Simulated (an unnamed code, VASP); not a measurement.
Zr2Ti: VASP beside the unnamed code

```
Zr Ti
1.0
    -1.49255    2.55877    4.28596
     1.49255   -2.55877    4.28596
     1.49255    2.55877   -4.28596
Zr Ti
2 1
Direct
  0.68501 0.18501 0.50000
  0.31499 0.81499 0.50000
  0.00000 0.00000 0.00000
```

Alike in both runs: functional PBE; k mesh 18 × 18 × 18; occupations gaussian, width 0.1 eV; no spin polarisation.

The unnamed code relaxed the structure, and its values are those at the end. VASP's run is a single point on that final structure, the one shown.

|  | VASP | unnamed code |
| --- | --- | --- |
| version | VASP 6.6.1 | unnamed code |
| potentials or method | VASP PAW PBE potentials, release 64 (Zr_sv, Ti_sv) | scalar-relativistic, plane waves, PAW |
| plane-wave cutoff (eV) | 500 | 420 |
| valence electrons in the cell | 36 | 36 |

The unnamed code gave:

* gap on the k mesh at the Fermi level (eV): none
* pressure (GPa): 0.0

What did VASP give for the same quantities?

gap on the k mesh at the Fermi level (eV): none; pressure (GPa): -0.1.

A gap of «none» marks a metal or a gap that the smearing closes.

Time and hardware:

|  | VASP | unnamed code |
| --- | --- | --- |
| wall time | not given | 6.5 min |
| run on | 1 core | 1 thread |
| processor | virtual AMD Turin | Arm Neoverse V1 |
| launch command | `mpirun -np 1 vasp_std > vasp.out` | `dft run input.yaml --threads 1 --pin off --max-ram 2560MiB --backend cpu --events-out ev --progress --plain --runs-dir out` |

Each time is that of a single run on a host shared with other jobs, which can slow it. The unnamed code's time covers its whole relaxation, of 5 steps. The unnamed code was a development build.
